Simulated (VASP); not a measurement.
# Na (P6_3/mmc) in VASP: a series of runs

Na is run at these levels: LDA; tasks: single point.

Everything below comes from runs of VASP 6.6.1. Logs are shortened: lines on timing, memory, paths and dates and some standing lists are left out, and cuts for length are marked.

### 1 The cell of the first run

The structure is hexagonal, space group P6_3/mmc (No. 194). Conventional cell: a = 3.625 Å, b = 3.625 Å, c = 11.767 Å, α = 90.00°, β = 90.00°, γ = 120.00°. Na (site symmetry -3m) has 12 Na at 3.61 to 3.62 Å within 4.7 Å. Na (site symmetry -6m2) has 12 Na at 3.61 to 3.62 Å within 4.7 Å.

This isn't the form of Na at room conditions, which is bcc.

### 2 Single point, LDA

The input, INCAR:

```
SYSTEM = Na
PREC = Accurate
ENCUT = 520
EDIFF = 1E-6
ISMEAR = -1
SIGMA = 0.1
LREAL = .False.
LASPH = .True.
NELM = 100
ALGO = Normal
ISIF = 2
LWAVE = .False.
LCHARG = .False.
GGA = CA
NBANDS = 22
```

The input, KPOINTS:

```
regular mesh
0
Gamma
  10 10 3
  0 0 0
```

The input, POSCAR:

```
Na
1.0
    3.6249587456      0.0000000000      0.0000000000
   -1.8124793728      3.1393063613      0.0000000000
    0.0000000000      0.0000000000     11.7672830842
Na
4
Direct
    0.0000000000      0.0000000000      0.0000000000
    0.0000000000      0.0000000000      0.5000000000
    0.3333333333      0.6666666667      0.2500000000
    0.6666666667      0.3333333333      0.7500000000
```

Potentials or basis: VASP PAW LDA potentials, release 64 (Na_pv).

On the command line:

```console
$ cat potpaw_LDA.64/Na_pv/POTCAR > POTCAR
$ mpirun -np 1 vasp_std > vasp.out
```

OUTCAR:

```text
SYSTEM = Na
   PREC = Accurate
   ENCUT = 520
   EDIFF = 1E-6
   ISMEAR = -1
   LREAL = .False.
   LASPH = .True.
   NELM = 100
   ISIF = 2
   GGA = CA

 ion  position               nearest neighbor table
   1  0.000  0.000  0.000-
   2  0.000  0.000  0.500-
   3  0.333  0.667  0.250-
   4  0.667  0.333  0.750-

  LATTYP: Found a hexagonal cell.
 ALAT       =     3.6249587456
 C/A-ratio  =     3.2461840010

  Lattice vectors:

 A1 = (   3.6249587456,   0.0000000000,   0.0000000000)
 A2 = (  -1.8124793728,   3.1393063613,   0.0000000000)
 A3 = (   0.0000000000,   0.0000000000,  11.7672830842)

Analysis of symmetry for initial positions (statically):
=====================================================================
 Subroutine PRICEL returns:
 Original cell was already a primitive cell.

 Routine SETGRP: Setting up the symmetry group for a
 hexagonal supercell.

 Subroutine GETGRP returns: Found 24 space group operations
 (whereof 12 operations were pure point group operations)
 out of a pool of 24 trial point group operations.

The static configuration has the point symmetry D_3d.
 The point group associated with its full space group is D_6h.

Analysis of symmetry for dynamics (positions and initial velocities):
=====================================================================
 Subroutine PRICEL returns:
 Original cell was already a primitive cell.

 Routine SETGRP: Setting up the symmetry group for a
 hexagonal supercell.

 Subroutine GETGRP returns: Found 24 space group operations
 (whereof 12 operations were pure point group operations)
 out of a pool of 24 trial point group operations.

The dynamic configuration has the point symmetry D_3d.
 The point group associated with its full space group is D_6h.

 Subroutine INISYM returns: Found 24 space group operations
 (whereof 12 operations are pure point group operations),
 and found     1 'primitive' translations

----------------------------------------------------------------------------------------

                                     Primitive cell

  volume of cell :     133.9100

  direct lattice vectors                    reciprocal lattice vectors
     3.624958746  0.000000000  0.000000000     0.275865208  0.159270852  0.000000000
    -1.812479373  3.139306361  0.000000000     0.000000000  0.318541705  0.000000000
     0.000000000  0.000000000 11.767283084     0.000000000  0.000000000  0.084981384

  length of vectors
     3.624958746  3.624958746 11.767283084     0.318541705  0.318541705  0.084981384

  position of ions in fractional coordinates (direct lattice)
     0.000000000  0.000000000  0.000000000
     0.000000000  0.000000000  0.500000000
     0.333333333  0.666666667  0.250000000
     0.666666667  0.333333333  0.750000000

  ion indices of the primitive-cell ions
   primitive index   ion index
                 1           1
                 2           2
                 3           3
                 4           4

----------------------------------------------------------------------------------------

 KPOINTS: regular mesh

Automatic generation of k-mesh.
 Grid dimensions read from file:
 generate k-points for:   10   10    3

 Generating k-lattice:

  Cartesian coordinates                     Fractional coordinates (reciprocal lattice)
     0.027586521  0.015927085  0.000000000     0.100000000  0.000000000  0.000000000
     0.000000000  0.031854170  0.000000000     0.000000000  0.100000000  0.000000000
     0.000000000  0.000000000  0.028327128     0.000000000  0.000000000  0.333333333

  Length of vectors
     0.031854170  0.031854170  0.028327128

  Shift w.r.t. Gamma in fractional coordinates (k-lattice)
     0.000000000  0.000000000  0.000000000

 Subroutine IBZKPT returns following result:
 ===========================================

 Found     28 irreducible k-points:

 Following reciprocal coordinates:
            Coordinates               Weight
  0.000000  0.000000  0.000000      1.000000
  0.100000  0.000000  0.000000      6.000000
  0.200000  0.000000  0.000000      6.000000
  0.300000  0.000000  0.000000      6.000000
  0.400000  0.000000  0.000000      6.000000
  0.500000  0.000000  0.000000      3.000000
[... 16 lines left out ...]
  0.300000  0.100000  0.333333     24.000000
  0.400000  0.100000  0.333333     24.000000
 [... further k-points ...]
   k-points           NKPTS =     28   k-points in BZ     NKDIM =     28   number of bands    NBANDS=     22
   number of dos      NEDOS =    301   number of ions     NIONS =      4
   total plane-waves  NPLWV =  70560
   dimension x,y,z NGX =    28 NGY =   28 NGZ =   90
   dimension x,y,z NGXF=    56 NGYF=   56 NGZF=  180
   ions per type =               4
   NGX,Y,Z   is equivalent  to a cutoff of  12.84, 12.84, 12.72 a.u.
   NGXF,Y,Z  is equivalent  to a cutoff of  25.68, 25.68, 25.43 a.u.
 SYSTEM =  Na
   PREC   = accura    normal or accurate (medium, high low for compatibility)
   ISTART =      0    job   : 0-new  1-cont  2-samecut
   ICHARG =      2    charge: 1-file 2-atom 10-const
   ISPIN  =      1    spin polarized calculation?
   LNONCOLLINEAR =      F non collinear calculations
   LSORBIT =      F    spin-orbit coupling
   LASPH  =      T    aspherical Exc in radial PAW
   ENCUT  =  520.0 eV  38.22 Ry    6.18 a.u.   6.74  6.74 21.88*2*pi/ulx,y,z
   NELM   =    100;   NELMIN=  2; NELMDL= -5     # of ELM steps
   EDIFF  = 0.1E-05   stopping-criterion for ELM
   LREAL  =      F    real-space projection
   EDIFFG = 0.1E-04   stopping-criterion for IOM
   NSW    =      0    number of steps for IOM
   IBRION =     -1    ionic relax: 0-MD 1-quasi-New 2-CG
   NFREE  =      0    steps in history (QN), initial steepest desc. (CG)
   ISIF   =      2    stress and relaxation
   ISYM   =      2    0-nonsym 1-usesym 2-fastsym
   POTIM  = 0.5000    time-step for ionic-motion
   TEBEG  =    0.0;   TEEND  =   0.0 temperature during run
   PSTRESS=    0.0 pullay stress
   NELECT =      28.0000    total number of electrons
   NUPDOWN=      -1.0000    fix difference up-down
   EMIN   =  10.00;   EMAX   =-10.00  energy-range for DOS
   EFERMI =   0.00;   METHOD = LEGACY
   ISMEAR =    -1;   SIGMA  =   0.10  broadening in eV -4-tet -1-fermi 0-gaus
   EFERMI_NEDOS =   21; number of points for ismear=-14 and -15
   IALGO  =     38    algorithm
[... 7 lines left out ...]
   GGA     = CA    functional components
   LHFCALC =     F    Hartree Fock is set to
   AEXX    =    0.0000 exact exchange contribution
   IVDW    =     0    specifies the selected vdW correction
   LEPSILON=     F    determine dielectric tensor
   LRPA    =     F    only Hartree local field effects (RPA)
 non-spin polarized calculation
  energy-cutoff  :      520.00
  volume of cell :      133.91
 maximum number of plane-waves:      3622
 NGX is ok and might be reduce to    28

 number of electron      28.0000010 magnetization

 Free energy of the ion-electron system (eV)
  ---------------------------------------------------
  ext. energy  EPLUGINS =         0.00000000
  ---------------------------------------------------
  free energy    TOTEN  =        -5.85366780 eV

  energy without entropy =       -5.79861305  energy(sigma->0) =       -5.82614042

 E-fermi :   0.4307     XC(G=0):  -7.0200

 val. band max:        0.4305538427   @ k =   0.1000   0.1000   0.3333
 cond. band min:       0.4821247762   @ k =   0.4000   0.0000   0.0000
 fundamental gap:      0.0515709335
 Fermi energy:         0.4307131226

 k-point     1 :       0.0000    0.0000    0.0000
  band No.  band energies     occupation
      1     -24.4571      2.00000
      2     -24.4313      2.00000
      3     -24.4310      2.00000
      4     -24.4121      2.00000
      5     -24.4121      2.00000
      6     -24.4085      2.00000
[... 14 lines left out ...]
     21      10.9821      0.00000
     22      11.1833      0.00000

 k-point     2 :       0.1000    0.0000    0.0000
  band No.  band energies     occupation
      1     -24.4554      2.00000
      2     -24.4318      2.00000
      3     -24.4315      2.00000
      4     -24.4157      2.00000
      5     -24.4133      2.00000
      6     -24.4112      2.00000
[... 14 lines left out ...]
     21       9.6176      0.00000
     22       9.6915      0.00000

 k-point     3 :       0.2000    0.0000    0.0000
  band No.  band energies     occupation
      1     -24.4509      2.00000
      2     -24.4349      2.00000
      3     -24.4348      2.00000
      4     -24.4246      2.00000
      5     -24.4195      2.00000
      6     -24.4164      2.00000
[... 14 lines left out ...]
     21       7.4848      0.00000
     22       7.6001      0.00000

 k-point     4 :       0.3000    0.0000    0.0000
  band No.  band energies     occupation
      1     -24.4461      2.00000
      2     -24.4433      2.00000
      3     -24.4403      2.00000
      4     -24.4351      2.00000
      5     -24.4316      2.00000
      6     -24.4198      2.00000
[... 14 lines left out ...]
     21       7.5268      0.00000
     22       7.5649      0.00000

 k-point     5 :       0.4000    0.0000    0.0000
  band No.  band energies     occupation
      1     -24.4520      2.00000
      2     -24.4514      2.00000
      3     -24.4435      2.00000
      4     -24.4415      2.00000
      5     -24.4352      2.00000
      6     -24.4226      2.00000
[... 14 lines left out ...]
     21       6.0996      0.00000
     22       6.5867      0.00000

 k-point     6 :       0.5000    0.0000    0.0000
  band No.  band energies     occupation
      1     -24.4555      2.00000
      2     -24.4545      2.00000
      3     -24.4467      2.00000
      4     -24.4452      2.00000
      5     -24.4298      2.00000
      6     -24.4258      2.00000
[... 14 lines left out ...]
     21       5.2005      0.00000
     22       5.2896      0.00000

 k-point     7 :       0.1000    0.1000    0.0000
  band No.  band energies     occupation
      1     -24.4523      2.00000
      2     -24.4336      2.00000
      3     -24.4334      2.00000
      4     -24.4214      2.00000
      5     -24.4168      2.00000
      6     -24.4165      2.00000
[... 324 lines left out ...]
      6     -24.4252      2.00000
[... 14 lines left out ...]
     21       6.2883      0.00000
     22       6.3044      0.00000

 k-point    21 :       0.1000    0.1000    0.3333
  band No.  band energies     occupation
      1     -24.4498      2.00000
      2     -24.4429      2.00000
      3     -24.4245      2.00000
      4     -24.4205      2.00000
      5     -24.4185      2.00000
      6     -24.4183      2.00000
[... 14 lines left out ...]
     21       8.1610      0.00000
     22       8.3186      0.00000

 k-point    22 :       0.2000    0.1000    0.3333
  band No.  band energies     occupation
      1     -24.4461      2.00000
      2     -24.4433      2.00000
      3     -24.4340      2.00000
      4     -24.4295      2.00000
      5     -24.4281      2.00000
      6     -24.4235      2.00000
[... 14 lines left out ...]
     21       6.8445      0.00000
     22       7.0882      0.00000

 k-point    23 :       0.3000    0.1000    0.3333
  band No.  band energies     occupation
      1     -24.4478      2.00000
      2     -24.4449      2.00000
      3     -24.4441      2.00000
      4     -24.4399      2.00000
      5     -24.4317      2.00000
      6     -24.4256      2.00000
[... 14 lines left out ...]
     21       5.9487      0.00000
     22       6.1234      0.00000

 k-point    24 :       0.4000    0.1000    0.3333
  band No.  band energies     occupation
      1     -24.4521      2.00000
      2     -24.4509      2.00000
      3     -24.4473      2.00000
      4     -24.4460      2.00000
      5     -24.4288      2.00000
      6     -24.4263      2.00000
[... 14 lines left out ...]
     21       5.5660      0.00000
     22       6.1389      0.00000

 [... further k-points ...]

------------------------ aborting loop because EDIFF is reached ----------------------------------------

  FORCE on cell =-STRESS in cart. coord.  units (eV):
  Direction    XX          YY          ZZ          XY          YZ          ZX
  --------------------------------------------------------------------------------------
  -------------------------------------------------------------------------------------
  Total       -0.0095026     -0.0095026     -0.0228409      0.0000000      0.0000000      0.0000000
  in kB       -0.1136952     -0.1136952     -0.2732815      0.0000000      0.0000000      0.0000000
  external PRESSURE =      -0.1668907 kB  Pullay stress =       0.0000000 kB

 VOLUME and BASIS-vectors are now :
 -----------------------------------------------------------------------------
  energy-cutoff  :      520.00
  volume of cell :      133.91
      direct lattice vectors                 reciprocal lattice vectors
     3.624958746  0.000000000  0.000000000     0.275865208  0.159270852  0.000000000
    -1.812479373  3.139306361  0.000000000     0.000000000  0.318541705  0.000000000
     0.000000000  0.000000000 11.767283084     0.000000000  0.000000000  0.084981384

 POSITION                                       TOTAL-FORCE (eV/Angst)
 -----------------------------------------------------------------------------------
      0.00000      0.00000      0.00000        -0.000000      0.000000     -0.000000
      0.00000      0.00000      5.88364        -0.000000      0.000000     -0.000000
     -0.00000      2.09287      2.94182        -0.000000     -0.000000      0.000000
      1.81248      1.04644      8.82546         0.000000      0.000000      0.000000
 -----------------------------------------------------------------------------------
    total drift:                                0.000000     -0.000000      0.000000

  FREE ENERGIE OF THE ION-ELECTRON SYSTEM (eV)
  ---------------------------------------------------
  free  energy   TOTEN  =        -5.8536678015 eV

  energy  without entropy=       -5.7986130480  energy(sigma->0) =       -5.82614042
```

It took 78 s on 1 thread of Intel Xeon 8259CL, shared host; peak memory 0.22 GiB.

Results:

```yaml
Free_energy: -5.8537 eV
Pressure: 0.0 GPa
Band_gap_on_the_k_mesh: zero (bands 14 and 15 overlap by 3.93 eV)
```

Levels at points of the mesh, in eV from the Fermi level:
```
           k point  band 12  band 13  band 14  band 15  band 16  band 17
(0.00, 0.00, 0.00)   -24.84    -3.48    -2.36    -2.36     0.65     1.09
(0.50, 0.00, 0.00)   -24.84     0.29     0.35     1.15     1.24     1.56
```

### 3 Single point, LDA (29.46 Å³/atom)

This run uses another cell than the first one, of 29.46 Å³/atom.

The input, INCAR:

```
PREC     = Accurate       # precision mode
ENCUT    = 520            # plane-wave cutoff, eV
EDIFF    = 1E-6           # SCF threshold, eV
ISMEAR   = -1             # smearing method
SIGMA    = 0.1            # smearing width, eV
LREAL    = F              # projectors in reciprocal space
LASPH    = T              # aspherical terms in the spheres
NELM     = 80             # most SCF steps
ALGO     = Normal         # electronic algorithm
ISIF     = 2              # what is computed and relaxed
LWAVE    = F              # write WAVECAR
LCHARG   = T              # write CHGCAR
LELF     = T              # ELF
LVHAR    = T            
NBANDS   = 22             # bands
```

The input, KPOINTS:

```
regular mesh
0
Gamma
  11 11 3
```

The input, POSCAR:

```
Na
1.0
    3.4737398629      0.0000000000      0.0000000000
   -1.7368699315      3.0083469674      0.0000000000
    0.0000000000      0.0000000000     11.2763987667
Na
4
Direct
    0.0000000000      0.0000000000      0.0000000000
    0.0000000000      0.0000000000      0.5000000000
    0.3333333333      0.6666666667      0.2500000000
    0.6666666667      0.3333333333      0.7500000000
```

Potentials or basis: VASP PAW LDA potentials, release 64 (Na_pv).

On the command line:

```console
$ cat potpaw_LDA.64/Na_pv/POTCAR > POTCAR
$ mpirun -np 1 vasp_std > vasp.out
```

Wall time 92 s (1 thread of Intel Xeon 8259CL, shared host); peak memory 0.21 GiB.

The run converged. Its results:

```yaml
Free_energy: -5.7758 eV
Pressure: 1.4 GPa
Band_gap_on_the_k_mesh: zero (bands 14 and 15 overlap by 3.90 eV)
```

Stress tensor (GPa, compression positive):
```
1.33 0.00 0.00
0.00 1.33 0.00
0.00 0.00 1.68
```

Levels at points of the mesh, in eV from the Fermi level:
| k point | band 11 | band 12 | band 13 | band 14 | band 15 | band 16 | band 17 | band 18 | band 19 | band 20 |
| --- | --- | --- | --- | --- | --- | --- | --- | --- | --- | --- |
| (0.00, 0.00, 0.00) | -24.81 | -24.81 | -3.83 | -2.61 | -2.61 | 0.62 | 1.18 | 6.35 | 6.36 | 11.24 |

### 4 Single point, LDA (30.80 Å³/atom)

This run uses another cell than the first one, of 30.80 Å³/atom.

The input, INCAR:

```
ALGO = Normal
EDIFF = 1E-6
ENCUT = 520
ISIF = 2
ISMEAR = -1
LASPH = T
LCHARG = F
LREAL = F
LWAVE = F
NBANDS = 22
NELM = 80
PREC = Accurate
SIGMA = 0.1
```

The input, KPOINTS:

```
k-points
0
Gamma
  11 11 3
```

The input, POSCAR:

```
Na
1.0
    3.5255943715      0.0000000000      0.0000000000
   -1.7627971857      3.0532542891      0.0000000000
    0.0000000000      0.0000000000     11.4447280426
Na
4
Direct
    0.0000000000      0.0000000000      0.0000000000
    0.0000000000      0.0000000000      0.5000000000
    0.3333333333      0.6666666667      0.2500000000
    0.6666666667      0.3333333333      0.7500000000
```

On the command line:

```console
$ cat potpaw_LDA.64/Na_pv/POTCAR > POTCAR
$ mpirun -np 1 vasp_std > vasp.out
```

Wall time 1.8 min (1 thread of Intel Xeon 8259CL, shared host); peak memory 0.22 GiB.

Results (log left out):

- Free energy: -5.8145 eV
- Pressure: 0.9 GPa
- Band gap on the k mesh: zero (bands 14 and 15 overlap by 3.80 eV)

Stress tensor (GPa, compression positive):
```
0.76 0.00 0.00
0.00 0.76 0.00
0.00 0.00 1.08
```

Levels at points of the mesh, in eV from the Fermi level:
| k point | band 12 | band 13 | band 14 | band 15 | band 16 | band 17 | band 18 | band 19 |
| --- | --- | --- | --- | --- | --- | --- | --- | --- |
| (0.00, 0.00, 0.00) | -24.83 | -3.72 | -2.53 | -2.53 | 0.61 | 1.13 | 6.19 | 6.20 |

### 5 Single point, LDA (32.14 Å³/atom)

This run uses another cell than the first one, of 32.14 Å³/atom.

The input, INCAR:

```
SYSTEM = Na
  ALGO = Normal
  EDIFF = 1E-6
  ENCUT = 520
  GGA = CA
  ISIF = 2
  ISMEAR = -1
  LASPH = .True.
  LCHARG = .False.
  LREAL = .False.
  LWAVE = .False.
  NBANDS = 22
  NELM = 60
  PREC = Accurate
  SIGMA = 0.1
```

The input, KPOINTS:

```
k-points
0
Gamma
  11 11 3
  0 0 0
```

The input, POSCAR:

```
Na
1.0
    3.5759668109      0.0000000000      0.0000000000
   -1.7879834055      3.0968781013      0.0000000000
    0.0000000000      0.0000000000     11.6082462497
Na
4
Direct
    0.0000000000      0.0000000000      0.0000000000
    0.0000000000      0.0000000000      0.5000000000
    0.3333333333      0.6666666667      0.2500000000
    0.6666666667      0.3333333333      0.7500000000
```

On the command line:

```console
$ cat potpaw_LDA.64/Na_pv/POTCAR > POTCAR
$ mpirun -np 1 vasp_std > vasp.out
```

Run time: 91 s. Hardware: 1 thread of Intel Xeon 8259CL, shared host; peak memory 0.23 GiB.

The run converged. Its results:

| Item | Value |
| --- | --- |
| Free energy | -5.8354 eV |
| Pressure | 0.4 GPa |
| Band gap on the k mesh | zero (bands 14 and 15 overlap by 3.71 eV) |

Stress tensor (GPa, compression positive):
```
0.28 0.00 0.00
0.00 0.28 0.00
0.00 0.00 0.57
```

Levels at points of the mesh, in eV from the Fermi level:
| k point | band 12 | band 13 | band 14 | band 15 | band 16 | band 17 | band 18 | band 19 |
| --- | --- | --- | --- | --- | --- | --- | --- | --- |
| (0.00, 0.00, 0.00) | -24.85 | -3.62 | -2.47 | -2.47 | 0.61 | 1.08 | 6.04 | 6.05 |

### 6 Summary

| cell | k mesh | gap on the mesh (eV) | pressure (GPa) |
| --- | --- | --- | --- |
| a = 3.625, b = 3.625, c = 11.767 Å, angles 90.0, 90.0, 120.0°, 4 atoms | 10 × 10 × 3 | none | 0.0 |
| a = 3.474, b = 3.474, c = 11.276 Å, angles 90.0, 90.0, 120.0°, 4 atoms | 11 × 11 × 3 | none | 1.4 |
| a = 3.526, b = 3.526, c = 11.445 Å, angles 90.0, 90.0, 120.0°, 4 atoms | 11 × 11 × 3 | none | 0.9 |
| a = 3.576, b = 3.576, c = 11.608 Å, angles 90.0, 90.0, 120.0°, 4 atoms | 11 × 11 × 3 | none | 0.4 |

Alike in all rows: task single point; level LDA; potentials or basis VASP PAW LDA potentials, release 64 (Na_pv); no spin polarisation; cutoff (eV) 520; smearing fermi-dirac 0.1 eV.

Total energies depend on the potentials used, so only differences within one code and one set of settings carry meaning.

The gap in the log of VASP goes by the Fermi energy; the results here count the filled bands.